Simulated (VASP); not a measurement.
# InF (zincblende type) (F-43m) in VASP: further runs

InF (zincblende type) is run at these levels: PBEsol, PBE, PBEsol+D3(BJ); tasks: single point.

Everything below comes from runs of VASP 6.6.1. Logs are shortened: lines on timing, memory, paths and dates and some standing lists are left out, and cuts for length are marked.

## (1) The cell of the first run

Symmetry: F-43m, No. 216, cubic system. The conventional cell has a = 6.009 Å, b = 6.009 Å, c = 6.009 Å, α = 90.00°, β = 90.00°, γ = 90.00°. Within 3.4 Å of In (site symmetry -43m) lie 4 F at 2.60 Å. Within 3.4 Å of F (site symmetry -43m) lie 4 In at 2.60 Å.

## (2) Single point, PBEsol

Input file INCAR:

```
ALGO     = Normal         # electronic algorithm
EDIFF    = 1E-6           # SCF threshold, eV
ENCUT    = 520            # plane-wave cutoff, eV
GGA      = PS             # functional
ISIF     = 2              # what is computed and relaxed
ISMEAR   = -1             # smearing method
LASPH    = True           # aspherical terms in the spheres
LCHARG   = True           # write CHGCAR
LELF     = True           # ELF
LREAL    = False          # projectors in reciprocal space
LVHAR    = True         
LWAVE    = False          # write WAVECAR
NBANDS   = 17             # bands
NELM     = 80             # most SCF steps
PREC     = Accurate       # precision mode
SIGMA    = 0.05           # smearing width, eV
```

Input file KPOINTS:

```
k-points
0
Gamma
  13 13 13
```

Input file POSCAR:

```
InF
1.0
    0.0000000000      3.0044857670      3.0044857670
    3.0044857670      0.0000000000      3.0044857670
    3.0044857670      3.0044857670      0.0000000000
In F
1 1
Direct
    0.0000000000      0.0000000000      0.0000000000
    0.2500000000      0.2500000000      0.2500000000
```

Potentials or basis: VASP PAW PBE potentials, release 64 (In_d, F).

Run with:

```
cat potpaw_PBE.64/In_d/POTCAR potpaw_PBE.64/F/POTCAR > POTCAR
mpirun -np 1 vasp_std > vasp.out
```

OUTCAR:

```text
EDIFF = 1E-6
   ENCUT = 520
   GGA = PS
   ISIF = 2
   ISMEAR = -1
   LASPH = True
   LREAL = False
   NELM = 80
   PREC = Accurate

 ion  position               nearest neighbor table
   1  0.000  0.000  0.000-   2 2.60   2 2.60   2 2.60   2 2.60
   2  0.250  0.250  0.250-   1 2.60   1 2.60   1 2.60   1 2.60

  LATTYP: Found a face centered cubic cell.
 ALAT       =     6.0089715340

  Lattice vectors:

 A1 = (   0.0000000000,   3.0044857670,   3.0044857670)
 A2 = (   3.0044857670,   0.0000000000,   3.0044857670)
 A3 = (   3.0044857670,   3.0044857670,   0.0000000000)

Analysis of symmetry for initial positions (statically):
=====================================================================
 Subroutine PRICEL returns:
 Original cell was already a primitive cell.

 Routine SETGRP: Setting up the symmetry group for a
 face centered cubic supercell.

 Subroutine GETGRP returns: Found 24 space group operations
 (whereof 24 operations were pure point group operations)
 out of a pool of 48 trial point group operations.

The static configuration has the point symmetry T_d .

Analysis of symmetry for dynamics (positions and initial velocities):
=====================================================================
 Subroutine PRICEL returns:
 Original cell was already a primitive cell.

 Routine SETGRP: Setting up the symmetry group for a
 face centered cubic supercell.

 Subroutine GETGRP returns: Found 24 space group operations
 (whereof 24 operations were pure point group operations)
 out of a pool of 48 trial point group operations.

The dynamic configuration has the point symmetry T_d .

 Subroutine INISYM returns: Found 24 space group operations
 (whereof 24 operations are pure point group operations),
 and found     1 'primitive' translations

----------------------------------------------------------------------------------------

                                     Primitive cell

  volume of cell :      54.2426

  direct lattice vectors                    reciprocal lattice vectors
     0.000000000  3.004485767  3.004485767    -0.166417829  0.166417829  0.166417829
     3.004485767  0.000000000  3.004485767     0.166417829 -0.166417829  0.166417829
     3.004485767  3.004485767  0.000000000     0.166417829  0.166417829 -0.166417829

  length of vectors
     4.248984520  4.248984520  4.248984520     0.288244136  0.288244136  0.288244136

  position of ions in fractional coordinates (direct lattice)
     0.000000000  0.000000000  0.000000000
     0.250000000  0.250000000  0.250000000

  ion indices of the primitive-cell ions
   primitive index   ion index
                 1           1
                 2           2

----------------------------------------------------------------------------------------

 KPOINTS: k-points

Automatic generation of k-mesh.
 Grid dimensions read from file:
 generate k-points for:   13   13   13

 Generating k-lattice:

  Cartesian coordinates                     Fractional coordinates (reciprocal lattice)
    -0.012801371  0.012801371  0.012801371     0.076923077  0.000000000  0.000000000
     0.012801371 -0.012801371  0.012801371     0.000000000  0.076923077  0.000000000
     0.012801371  0.012801371 -0.012801371     0.000000000  0.000000000  0.076923077

  Length of vectors
     0.022172626  0.022172626  0.022172626

  Shift w.r.t. Gamma in fractional coordinates (k-lattice)
     0.000000000  0.000000000  0.000000000

 Subroutine IBZKPT returns following result:
 ===========================================

 Found     84 irreducible k-points:

 Following reciprocal coordinates:
            Coordinates               Weight
  0.000000  0.000000  0.000000      1.000000
  0.076923  0.000000  0.000000      8.000000
  0.153846  0.000000  0.000000      8.000000
  0.230769  0.000000  0.000000      8.000000
  0.307692  0.000000  0.000000      8.000000
  0.384615  0.000000  0.000000      8.000000
[... 16 lines left out ...]
  0.384615  0.153846  0.000000     24.000000
  0.461538  0.153846  0.000000     24.000000
 [... further k-points ...]
   k-points           NKPTS =     84   k-points in BZ     NKDIM =     84   number of bands    NBANDS=     17
   number of dos      NEDOS =    301   number of ions     NIONS =      2
   total plane-waves  NPLWV =  32768
   dimension x,y,z NGX =    32 NGY =   32 NGZ =   32
   dimension x,y,z NGXF=    64 NGYF=   64 NGZF=   64
   ions per type =               1   1
   NGX,Y,Z   is equivalent  to a cutoff of  12.52, 12.52, 12.52 a.u.
   NGXF,Y,Z  is equivalent  to a cutoff of  25.04, 25.04, 25.04 a.u.
 SYSTEM =  unknown system
   PREC   = accura    normal or accurate (medium, high low for compatibility)
   ISTART =      0    job   : 0-new  1-cont  2-samecut
   ICHARG =      2    charge: 1-file 2-atom 10-const
   ISPIN  =      1    spin polarized calculation?
   LNONCOLLINEAR =      F non collinear calculations
   LSORBIT =      F    spin-orbit coupling
   LASPH  =      T    aspherical Exc in radial PAW
   ENCUT  =  520.0 eV  38.22 Ry    6.18 a.u.   7.90  7.90  7.90*2*pi/ulx,y,z
   NELM   =     80;   NELMIN=  2; NELMDL= -5     # of ELM steps
   EDIFF  = 0.1E-05   stopping-criterion for ELM
   LREAL  =      F    real-space projection
   EDIFFG = 0.1E-04   stopping-criterion for IOM
   NSW    =      0    number of steps for IOM
   IBRION =     -1    ionic relax: 0-MD 1-quasi-New 2-CG
   NFREE  =      0    steps in history (QN), initial steepest desc. (CG)
   ISIF   =      2    stress and relaxation
   ISYM   =      2    0-nonsym 1-usesym 2-fastsym
   POTIM  = 0.5000    time-step for ionic-motion
   TEBEG  =    0.0;   TEEND  =   0.0 temperature during run
   PSTRESS=    0.0 pullay stress
   NELECT =      20.0000    total number of electrons
   NUPDOWN=      -1.0000    fix difference up-down
   EMIN   =  10.00;   EMAX   =-10.00  energy-range for DOS
   EFERMI =   0.00;   METHOD = LEGACY
   ISMEAR =    -1;   SIGMA  =   0.05  broadening in eV -4-tet -1-fermi 0-gaus
   EFERMI_NEDOS =   21; number of points for ismear=-14 and -15
   IALGO  =     38    algorithm
   IMIX   =      4    mixing-type and parameters
     AMIX     =   0.40;   BMIX     =  1.00
     AMIX_MAG =   1.60;   BMIX_MAG =  1.00
  volume/ion in A,a.u.               =      27.12       183.02
  Fermi-wavevector in a.u.,A,eV,Ry     =   1.173919  2.218385 18.749986  1.378085
  Thomas-Fermi vector in A             =   2.310324
   LORBIT       =      0    0 simple, 1 ext, 2 COOP (PROOUT), +10 PAW based schemes
   GGA     = PS    functional components
   LHFCALC =     F    Hartree Fock is set to
   AEXX    =    0.0000 exact exchange contribution
   IVDW    =     0    specifies the selected vdW correction
   LEPSILON=     F    determine dielectric tensor
   LRPA    =     F    only Hartree local field effects (RPA)
 non-spin polarized calculation
  energy-cutoff  :      520.00
  volume of cell :       54.24
 maximum number of plane-waves:      1476
   NGX = 15   NGY = 15   NGZ = 15

 number of electron      20.0000009 magnetization

 Free energy of the ion-electron system (eV)
  ---------------------------------------------------
  ext. energy  EPLUGINS =         0.00000000
  ---------------------------------------------------
  free energy    TOTEN  =        -7.75318852 eV

  energy without entropy =       -7.75318852  energy(sigma->0) =       -7.75318852

 E-fermi :   2.4201     XC(G=0):  -8.0726

 val. band max:        1.4514975140   @ k =  -0.4615   0.4615   0.0000
 cond. band min:       3.3009520066   @ k =  -0.4615   0.4615   0.0000
 fundamental gap:      1.8494544926
 Fermi energy:         2.4201167889

 k-point     1 :       0.0000    0.0000    0.0000
  band No.  band energies     occupation
      1     -20.3115      2.00000
      2     -11.7631      2.00000
      3     -11.7631      2.00000
      4     -11.7631      2.00000
      5     -11.7225      2.00000
      6     -11.7225      2.00000
[... 9 lines left out ...]
     16      13.4505      0.00000
     17      13.4505      0.00000

 k-point     2 :       0.0769    0.0000    0.0000
  band No.  band energies     occupation
      1     -20.3101      2.00000
      2     -11.7615      2.00000
      3     -11.7615      2.00000
      4     -11.7592      2.00000
      5     -11.7225      2.00000
      6     -11.7225      2.00000
[... 9 lines left out ...]
     16      13.3592      0.00000
     17      13.3592      0.00000

 k-point     3 :       0.1538    0.0000    0.0000
  band No.  band energies     occupation
      1     -20.3065      2.00000
      2     -11.7574      2.00000
      3     -11.7574      2.00000
      4     -11.7481      2.00000
      5     -11.7220      2.00000
      6     -11.7220      2.00000
[... 9 lines left out ...]
     16      13.1478      0.00000
     17      13.1478      0.00000

 k-point     4 :       0.2308    0.0000    0.0000
  band No.  band energies     occupation
      1     -20.3018      2.00000
      2     -11.7534      2.00000
      3     -11.7534      2.00000
      4     -11.7319      2.00000
      5     -11.7195      2.00000
      6     -11.7195      2.00000
[... 9 lines left out ...]
     16      12.9283      0.00000
     17      13.7587      0.00000
[... 343 lines left out ...]
      1     -20.2970      2.00000
      2     -11.7476      2.00000
      3     -11.7415      2.00000
      4     -11.7308      2.00000
      5     -11.7164      2.00000
      6     -11.7118      2.00000
[... 9 lines left out ...]
     16      14.2289      0.00000
     17      14.4123      0.00000

 k-point    23 :       0.3846    0.1538    0.0000
  band No.  band energies     occupation
      1     -20.2926      2.00000
      2     -11.7485      2.00000
      3     -11.7408      2.00000
      4     -11.7246      2.00000
      5     -11.7069      2.00000
      6     -11.6993      2.00000
[... 9 lines left out ...]
     16      13.8654      0.00000
     17      14.4974      0.00000

 k-point    24 :       0.4615    0.1538    0.0000
  band No.  band energies     occupation
      1     -20.2894      2.00000
      2     -11.7499      2.00000
      3     -11.7415      2.00000
      4     -11.7182      2.00000
      5     -11.7041      2.00000
      6     -11.6852      2.00000
[... 9 lines left out ...]
     16      13.5198      0.00000
     17      14.7577      0.00000

 [... further k-points ...]

------------------------ aborting loop because EDIFF is reached ----------------------------------------

  FORCE on cell =-STRESS in cart. coord.  units (eV):
  Direction    XX          YY          ZZ          XY          YZ          ZX
  --------------------------------------------------------------------------------------
  -------------------------------------------------------------------------------------
  Total       -0.6780888     -0.6780888     -0.6780888     -0.0000000      0.0000000      0.0000000
  in kB      -20.0288821    -20.0288821    -20.0288821     -0.0000000      0.0000000      0.0000000
  external PRESSURE =     -20.0288821 kB  Pullay stress =       0.0000000 kB

 VOLUME and BASIS-vectors are now :
 -----------------------------------------------------------------------------
  energy-cutoff  :      520.00
  volume of cell :       54.24
      direct lattice vectors                 reciprocal lattice vectors
     0.000000000  3.004485767  3.004485767    -0.166417829  0.166417829  0.166417829
     3.004485767  0.000000000  3.004485767     0.166417829 -0.166417829  0.166417829
     3.004485767  3.004485767  0.000000000     0.166417829  0.166417829 -0.166417829

 POSITION                                       TOTAL-FORCE (eV/Angst)
 -----------------------------------------------------------------------------------
      0.00000      0.00000      0.00000        -0.000000     -0.000000     -0.000000
      1.50224      1.50224      1.50224         0.000000      0.000000      0.000000
 -----------------------------------------------------------------------------------
    total drift:                               -0.000000     -0.000000     -0.000000

  FREE ENERGIE OF THE ION-ELECTRON SYSTEM (eV)
  ---------------------------------------------------
  free  energy   TOTEN  =        -7.7531885197 eV

  energy  without entropy=       -7.7531885191  energy(sigma->0) =       -7.75318852
```

Wall time 28 s (1 thread of Intel Xeon 6975P-C (Granite Rapids), shared host); peak memory 0.21 GiB.

What came out:

* Free energy: -7.7532 eV
* Pressure: -2.0 GPa
* Band gap on the k mesh: 1.85 eV

Caveat: the PAW data sets were made with another functional, which shifts forces and pressure a little; spin-orbit coupling is left out, which moves the levels of the heavy elements; an odd mesh through Γ misses points on the zone boundary, where band edges can lie.

## (3) Single point, PBE

Input file INCAR:

```
  ALGO = Normal
  EDIFF = 1E-6
  ENCUT = 520
  GGA = PE
  ISIF = 2
  ISMEAR = -1
  LASPH = T
  LCHARG = T
  LELF = T
  LREAL = F
  LVHAR = T
  LWAVE = F
  NBANDS = 17
  NELM = 100
  PREC = Accurate
  SIGMA = 0.05
```

KPOINTS is that of step 2.

POSCAR is that of step 2.

Potentials or basis: VASP PAW PBE potentials, release 64 (In_d, F).

Run with:

```
cat potpaw_PBE.64/In_d/POTCAR potpaw_PBE.64/F/POTCAR > POTCAR
mpirun -np 1 vasp_std > vasp.out
```

OUTCAR:

```text
EDIFF = 1E-6
   ENCUT = 520
   GGA = PE
   ISIF = 2
   ISMEAR = -1
   LASPH = T
   LREAL = F
   NELM = 100
   PREC = Accurate

 ion  position               nearest neighbor table
   1  0.000  0.000  0.000-   2 2.60   2 2.60   2 2.60   2 2.60
   2  0.250  0.250  0.250-   1 2.60   1 2.60   1 2.60   1 2.60

  LATTYP: Found a face centered cubic cell.
 ALAT       =     6.0089715340

  Lattice vectors:

[... 662 lines left out ...]
     17      15.0285      0.00000

 [... further k-points ...]

------------------------ aborting loop because EDIFF is reached ----------------------------------------

  FORCE on cell =-STRESS in cart. coord.  units (eV):
  Direction    XX          YY          ZZ          XY          YZ          ZX
  --------------------------------------------------------------------------------------
  -------------------------------------------------------------------------------------
  Total       -0.0337576     -0.0337576     -0.0337576      0.0000000      0.0000000      0.0000000
  in kB       -0.9971060     -0.9971060     -0.9971060      0.0000000      0.0000000      0.0000000
  external PRESSURE =      -0.9971060 kB  Pullay stress =       0.0000000 kB

 VOLUME and BASIS-vectors are now :
 -----------------------------------------------------------------------------
  energy-cutoff  :      520.00
  volume of cell :       54.24
      direct lattice vectors                 reciprocal lattice vectors
     0.000000000  3.004485767  3.004485767    -0.166417829  0.166417829  0.166417829
     3.004485767  0.000000000  3.004485767     0.166417829 -0.166417829  0.166417829
     3.004485767  3.004485767  0.000000000     0.166417829  0.166417829 -0.166417829

 POSITION                                       TOTAL-FORCE (eV/Angst)
 -----------------------------------------------------------------------------------
      0.00000      0.00000      0.00000        -0.000000     -0.000000     -0.000000
      1.50224      1.50224      1.50224         0.000000      0.000000      0.000000
 -----------------------------------------------------------------------------------
    total drift:                               -0.000000     -0.000000     -0.000000

  FREE ENERGIE OF THE ION-ELECTRON SYSTEM (eV)
  ---------------------------------------------------
  free  energy   TOTEN  =        -7.4383484055 eV

  energy  without entropy=       -7.4383484052  energy(sigma->0) =       -7.43834841
```

OSZICAR:

```text
N       E                     dE             d eps       ncg     rms          rms(c)
DAV:   1     0.165222651210E+03    0.16522E+03   -0.99565E+03  2881   0.133E+03
DAV:   2     0.633665898440E+01   -0.15889E+03   -0.15079E+03  3054   0.339E+02
DAV:   3    -0.838390225168E+01   -0.14721E+02   -0.14645E+02  3299   0.107E+02
DAV:   4    -0.873335346733E+01   -0.34945E+00   -0.34925E+00  3463   0.178E+01
DAV:   5    -0.874873680705E+01   -0.15383E-01   -0.15383E-01  3859   0.336E+00    0.614E+00
DAV:   6    -0.749662687421E+01    0.12521E+01   -0.52118E+00  4343   0.176E+01    0.311E+00
DAV:   7    -0.746331308320E+01    0.33314E-01   -0.36135E-01  2947   0.356E+00    0.119E+00
DAV:   8    -0.743815573451E+01    0.25157E-01   -0.41642E-02  3098   0.186E+00    0.291E-01
DAV:   9    -0.743729117544E+01    0.86456E-03   -0.10102E-02  3642   0.758E-01    0.121E-01
DAV:  10    -0.743844729837E+01   -0.11561E-02   -0.24765E-03  3007   0.350E-01    0.953E-02
DAV:  11    -0.743834030234E+01    0.10700E-03   -0.76656E-04  3600   0.186E-01    0.404E-02
DAV:  12    -0.743835132226E+01   -0.11020E-04   -0.11163E-04  3303   0.910E-02    0.185E-02
DAV:  13    -0.743834888542E+01    0.24368E-05   -0.10778E-05  3521   0.256E-02    0.847E-03
DAV:  14    -0.743834840551E+01    0.47991E-06   -0.21350E-06  2900   0.842E-03
   1 F= -.74383484E+01 E0= -.74383484E+01  d E =-.351080E-09
```

stdout:

```text
POSCAR found type information on POSCAR InF
 POSCAR found :  2 types and       2 ions
 scaLAPACK will be used
 LDA part: xc-table for (Slater+PW92), standard interpolation
 POSCAR, INCAR and KPOINTS ok, starting setup
 FFT: planning ... GRIDC
 FFT: planning ... GRID_SOFT
 FFT: planning ... GRID
 WAVECAR not read
 entering main loop
```

Run time: 25 s. Hardware: 1 thread of Intel Xeon 6975P-C (Granite Rapids), shared host; peak memory 0.22 GiB.

What came out:

* Free energy: -7.4383 eV
* Pressure: -0.1 GPa
* Band gap on the k mesh: 1.92 eV

Levels at points of the mesh, in eV from the valence-band top:
| k point | band 7 | band 8 | band 9 | band 10 | band 11 | band 12 | band 13 | band 14 |
| --- | --- | --- | --- | --- | --- | --- | --- | --- |
| (0.00, 0.00, 0.00) | -3.78 | -3.37 | -3.37 | -3.37 | 6.40 | 6.40 | 6.40 | 9.67 |

Caveat: spin-orbit coupling is left out, which moves the levels of the heavy elements; an odd mesh through Γ misses points on the zone boundary, where band edges can lie.

(Part 1 of 2 ends here.)
